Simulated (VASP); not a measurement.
# VMoS3 in VASP: further runs, part 2 of 2

VASP 6.6.1. Earlier steps stand in the parts before.

### 4 Single point, PBE, collinear spin, ferromagnetic start

This run uses another cell than the first one, of 19.10 Å³/atom.

INCAR reads:

```
SYSTEM = VMoS3
PREC     = Accurate       ! precision mode
ENCUT    = 500            ! plane-wave cutoff, eV
EDIFF    = 1E-6           ! SCF threshold, eV
ISMEAR   = 0              ! smearing method
SIGMA    = 0.15           ! smearing width, eV
LREAL    = .False.        ! projectors in reciprocal space
LASPH    = .True.         ! aspherical terms in the spheres
NELM     = 200            ! most SCF steps
ALGO     = Normal         ! electronic algorithm
ISIF     = 2              ! what is computed and relaxed
LWAVE    = .False.        ! write WAVECAR
LCHARG   = .True.         ! write CHGCAR
ISPIN    = 2              ! spin polarisation
MAGMOM   = 2 1 0 0 0      ! initial moments
LORBIT   = 11             ! projections on sites
LMAXMIX  = 4              ! l up to which the mixer works
GGA      = PE             ! functional
LELF     = .True.         ! ELF
LVHAR    = .True.       
NBANDS   = 34             ! bands
GGA_COMPAT= .False.
```

KPOINTS reads:

```
Automatic mesh
0
Gamma
  3 3 3
  0 0 0
```

POSCAR reads:

```
VMoS3
1.0
    4.5706451167      0.0000000000      0.0000000000
    0.0000000000      4.5706451167      0.0000000000
    0.0000000000      0.0000000000      4.5706451167
V Mo S
1 1 3
Direct
    0.0000000000      0.0000000000      0.0000000000
    0.5000000000      0.5000000000      0.5000000000
    0.5000000000      0.0000000000      0.0000000000
    0.0000000000      0.5000000000      0.0000000000
    0.0000000000      0.0000000000      0.5000000000
```

Potentials or basis: VASP PAW PBE potentials, release 64 (V_sv, Mo_sv, S).

Started as:

```console
$ cat potpaw_PBE.64/V_sv/POTCAR potpaw_PBE.64/Mo_sv/POTCAR potpaw_PBE.64/S/POTCAR > POTCAR
$ mpirun -np 1 vasp_std > vasp.out
```

OUTCAR:

```text
SYSTEM = VMoS3
   PREC = Accurate
   ENCUT = 500
   EDIFF = 1E-6
   ISMEAR = 0
   LREAL = .False.
   LASPH = .True.
   NELM = 200
   ISIF = 2
   ISPIN = 2
   LORBIT = 11
   GGA = PE

 ion  position               nearest neighbor table
   1  0.000  0.000  0.000-   3 2.29   4 2.29   5 2.29   5 2.29   4 2.29   3 2.29
   2  0.500  0.500  0.500-
   3  0.500  0.000  0.000-   1 2.29   1 2.29
   4  0.000  0.500  0.000-   1 2.29   1 2.29
   5  0.000  0.000  0.500-   1 2.29   1 2.29

  LATTYP: Found a simple cubic cell.
 ALAT       =     4.5706451167

  Lattice vectors:

 A1 = (   4.5706451167,   0.0000000000,   0.0000000000)
 A2 = (   0.0000000000,   4.5706451167,   0.0000000000)
 A3 = (   0.0000000000,   0.0000000000,   4.5706451167)

Analysis of symmetry for initial positions (statically):
=====================================================================
 Subroutine PRICEL returns:
 Original cell was already a primitive cell.

 Routine SETGRP: Setting up the symmetry group for a
 simple cubic supercell.

 Subroutine GETGRP returns: Found 48 space group operations
 (whereof 48 operations were pure point group operations)
 out of a pool of 48 trial point group operations.

The static configuration has the point symmetry O_h .

Analysis of symmetry for dynamics (positions and initial velocities):
=====================================================================
 Subroutine PRICEL returns:
 Original cell was already a primitive cell.

 Routine SETGRP: Setting up the symmetry group for a
 simple cubic supercell.

 Subroutine GETGRP returns: Found 48 space group operations
 (whereof 48 operations were pure point group operations)
 out of a pool of 48 trial point group operations.
[... 145 lines left out ...]
  free energy    TOTEN  =       -30.48646976 eV

  energy without entropy =      -30.41288748  energy(sigma->0) =      -30.44967862

 E-fermi :   6.7468     XC(G=0): -10.5351

 val. band max:        6.6617399706   @ k =   0.0000   0.0000   0.0000
 cond. band min:       6.7563283216   @ k =   0.3333   0.0000   0.0000
 fundamental gap:      0.0945883511
 Fermi energy:         6.7468361663

 spin component 1

 k-point     1 :       0.0000    0.0000    0.0000
  band No.  band energies     occupation
      1     -58.7082      1.00000
      2     -55.5277      1.00000
      3     -32.5766      1.00000
      4     -32.5766      1.00000
      5     -32.5766      1.00000
      6     -29.7001      1.00000
[... 137 lines left out ...]
     33      13.7859      0.00000
     34      14.2744      0.00000
 Fermi energy:         6.7468361663

 spin component 2

 k-point     1 :       0.0000    0.0000    0.0000
  band No.  band energies     occupation
      1     -57.8330      1.00000
      2     -53.2910      1.00000
      3     -31.7128      1.00000
      4     -31.7128      1.00000
      5     -31.7128      1.00000
      6     -27.2168      1.00000
[... 137 lines left out ...]
     33      13.9688      0.00000
     34      14.8090      0.00000

------------------------ aborting loop because EDIFF is reached ----------------------------------------

  FORCE on cell =-STRESS in cart. coord.  units (eV):
  Direction    XX          YY          ZZ          XY          YZ          ZX
  --------------------------------------------------------------------------------------
  -------------------------------------------------------------------------------------
  Total       -0.4178651     -0.4178651     -0.4178651     -0.0000000      0.0000000     -0.0000000
  in kB       -7.0115517     -7.0115517     -7.0115517     -0.0000000      0.0000000     -0.0000000
  external PRESSURE =      -7.0115517 kB  Pullay stress =       0.0000000 kB

 VOLUME and BASIS-vectors are now :
 -----------------------------------------------------------------------------
  energy-cutoff  :      500.00
  volume of cell :       95.48
      direct lattice vectors                 reciprocal lattice vectors
     4.570645117  0.000000000  0.000000000     0.218787496  0.000000000  0.000000000
     0.000000000  4.570645117  0.000000000     0.000000000  0.218787496  0.000000000
     0.000000000  0.000000000  4.570645117     0.000000000  0.000000000  0.218787496

 POSITION                                       TOTAL-FORCE (eV/Angst)
 -----------------------------------------------------------------------------------
      0.00000      0.00000      0.00000         0.000000      0.000000      0.000000
      2.28532      2.28532      2.28532         0.000000      0.000000      0.000000
      2.28532      0.00000      0.00000         0.000000      0.000000      0.000000
      0.00000      2.28532      0.00000         0.000000      0.000000      0.000000
      0.00000      0.00000      2.28532         0.000000      0.000000      0.000000
 -----------------------------------------------------------------------------------
    total drift:                                0.000000      0.000000      0.000000

  FREE ENERGIE OF THE ION-ELECTRON SYSTEM (eV)
  ---------------------------------------------------
  free  energy   TOTEN  =       -30.4864697621 eV

  energy  without entropy=      -30.4128874788  energy(sigma->0) =      -30.44967862

 total charge

# of ion       s       p       d       tot
------------------------------------------
    1        2.252   6.273   3.083  11.608
    2        2.133   5.995   3.768  11.897
    3        1.355   2.360   0.000   3.714
    4        1.355   2.360   0.000   3.714
    5        1.355   2.360   0.000   3.714
--------------------------------------------------
tot          8.450  19.347   6.851  34.648

 magnetization (x)

# of ion       s       p       d       tot
------------------------------------------
    1        0.013   0.010   0.851   0.873
    2        0.071   0.022   3.290   3.383
    3        0.001  -0.151   0.000  -0.150
    4        0.001  -0.151   0.000  -0.150
    5        0.001  -0.151   0.000  -0.150
--------------------------------------------------
tot          0.087  -0.421   4.140   3.806
```

It took 55 s on 1 thread of Intel Xeon 8481C, shared host; peak memory 0.24 GiB.

What came out:

| Quantity | Value |
| --- | --- |
| Free energy | -30.4865 eV |
| Pressure | -0.7 GPa |
| Net moment | 4.32 μB per cell |
| Site moments | V +0.87; Mo +3.38; S -0.15 μB |
| Valence electrons inside the program's atomic spheres | V 11.61; Mo 11.90; S 3.71 |

Levels at points of the mesh, in eV from the Fermi level:
Spin up:
```
           k point  band 20  band 21  band 22  band 23  band 24  band 25  band 26  band 27  band 28  band 29
(0.00, 0.00, 0.00)    -1.71    -1.71    -1.71    -0.89    -0.89    -0.89    -0.79    -0.79    -0.79    -0.09
```
Spin down:
```csv
k point,band 17,band 18,band 19,band 20,band 21,band 22,band 23,band 24
"(0.00, 0.00, 0.00)",-1.95,-0.88,-0.88,-0.88,-0.80,-0.80,-0.80,0.19
```

Caveat: the k points lie up to 0.46 Å⁻¹ apart.

### 5 The runs side by side

```csv
cell,gap on the mesh (eV),pressure (GPa),moment (μB)
"a = 4.683 Å, 5 atoms, atomic positions A",none,0.0,0.59
"a = 4.559 Å, angles 89.4°, 5 atoms, atomic positions B",none,-6.1,0.07
"a = 4.571 Å, 5 atoms, atomic positions B",none,-0.7,4.32
```

Alike in all rows: task single point; level PBE; potentials or basis VASP PAW PBE potentials, release 64 (V_sv, Mo_sv, S); spin collinear, ferromagnetic start; k mesh 3 × 3 × 3; cutoff (eV) 500; smearing gaussian 0.15 eV.

Caveats: all runs use coarse meshes.

Total energies depend on the potentials used, so only differences within one code and one set of settings carry meaning.

The gap in the log of VASP goes by the Fermi energy; the results here count the filled bands.